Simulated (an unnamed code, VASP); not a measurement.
# AgBr in VASP and in the unnamed code

Contents of INCAR:

```
PREC = Accurate ; ENCUT = 400
EDIFF = 1E-8 ; ISMEAR = -1
SIGMA = 0.03 ; LREAL = F
LASPH = T ; NELM = 120
ALGO = Normal ; ISIF = 2
LWAVE = F ; LCHARG = F
GGA = PE ; LEFG = T
NBANDS = 16 ; GGA_COMPAT = F
```

Contents of KPOINTS:

```
Automatic mesh
0
Gamma
  7 7 7
```

File POSCAR:

```
AgBr
1.0
    0.0000000000      2.8860500000      2.9149105000
    2.8860500000      0.0000000000      2.9149105000
    2.8860500000      2.8860500000      0.0000000000
Ag Br
1 1
Direct
    0.5000000000      0.5000000000      0.5000000000
    0.0000000000      0.0000000000      0.0000000000
```

Input for the unnamed code:

```yaml
crystal:
  lattice:
    - [0.0, 2.88605, 2.9149105]
    - [2.88605, 0.0, 2.9149105]
    - [2.88605, 2.88605, 0.0]
  atoms:
    - { symbol: Ag, position: [0.5, 0.5, 0.5] }
    - { symbol: Br, position: [0.0, 0.0, 0.0] }
kpoints:
  mp_grid: { grid: [7, 7, 7] }
scf:
  occupations: { method: fermi_dirac, width: 0.03 }
hamiltonian:
  xc: pbe
  pseudopotentials: { kind: all_electron, datasets: crystal }
output:
  forces: true
  stress: true
  eigenvalues: true
  efg: { contact_densities: true }
```

Change from the starting cell: zz strain of +1 %, crystal datasets.

Alike in both runs: task electric field gradients; functional PBE; k mesh 7 × 7 × 7; occupations fermi-dirac, width 0.03 eV; no spin polarisation.

|  | VASP | unnamed code |
| --- | --- | --- |
| version | VASP 6.6.1 | unnamed code |
| potentials or method | VASP PAW PBE potentials, release 64 (Ag, Br), cutoff 400 eV | all-electron PAW with datasets made for the crystal, scalar-relativistic |

VASP gave:

- pressure (GPa): 0.8
- traceless stress, the component that is largest in VASP (GPa): -0.19
- size of Vzz on the site where it differs most (V/Å²): 5.4

Q: Which values does the unnamed code return?

A: Pressure (GPa): 1.1; traceless stress, the component that is largest in VASP (GPa): -0.19; size of Vzz on the site where it differs most (V/Å²): 4.5.

The unnamed code ran all-electron here, and VASP with PAW potentials.

Cost of the runs:

- unnamed code: 3.8 s of wall time on 1 thread of an Intel Xeon 6975P-C (Granite Rapids), started by `dft run input.yaml --threads 1 --pin off --max-ram 3072MiB --backend cpu --events-out ev --progress --plain --runs-dir out`.

Each time is that of a single run on a host shared with other jobs, which can slow it. A time includes anything else that the run computed. The unnamed code was a development build.
